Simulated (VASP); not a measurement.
Wanted: the native input for a VASP 6.6.1 run.

| Item | Value |
| --- | --- |
| Task | single point |
| Functional | LDA |
| Potentials or basis | VASP PAW LDA potentials, release 64 (C) |
| Cutoff | 600 eV |
| k mesh | 12 × 12 × 12 |
| Occupations | gaussian, width 0.05 eV |
| Spin | no spin polarisation |
| Dipole correction | no |
| Further INCAR settings | ALGO = Normal; EDIFF = 1e-06; NBANDS = 11 |

The structure of C lies in POSCAR:

```
C
1.0
   -0.5638545350      1.5505999714      1.5505999714
    1.5505999714     -0.5638545350      1.5505999714
    1.5505999714      1.5505999714     -0.5638545350
C
2
Direct
    0.5000000000      0.5000000000      0.5000000000
    0.7500000000      0.7500000000      0.7500000000
```

This cell differs from its parent crystal: ratio of the length along [111] to the lengths across it x 0.6, volume and fractional coordinates fixed.

The input as run:

INCAR

```
SYSTEM = C
PREC = Accurate
ENCUT = 600
EDIFF = 1E-6
ISMEAR = 0
SIGMA = 0.05
LREAL = .FALSE.
LASPH = .TRUE.
NELM = 120
ALGO = Normal
ISIF = 2
LWAVE = .FALSE.
LCHARG = .FALSE.
GGA = CA
NBANDS = 11
GGA_COMPAT = .FALSE.
```

KPOINTS

```
Automatic mesh
0
G
  12 12 12
  0 0 0
```

Potentials or basis: VASP PAW LDA potentials, release 64 (C).

The run is started by

```console
$ cat potpaw_LDA.64/C/POTCAR > POTCAR
$ mpirun -np 1 vasp_std > vasp.out
```

Results of the run:

```yaml
Pressure: 172.6 GPa
Largest_force: 24.872 eV/Å
Band_gap_on_the_k_mesh: zero (bands 4 and 5 overlap by 1.81 eV)
```

Caveat: the cell stands under pressure; forces of over 1 eV/Å act on the atoms, so gaps and moduli don't describe the material at rest.

Run time: 20 s on 1 thread of Intel Xeon 8481C, with other jobs on the host, peak memory 0.12 GiB.
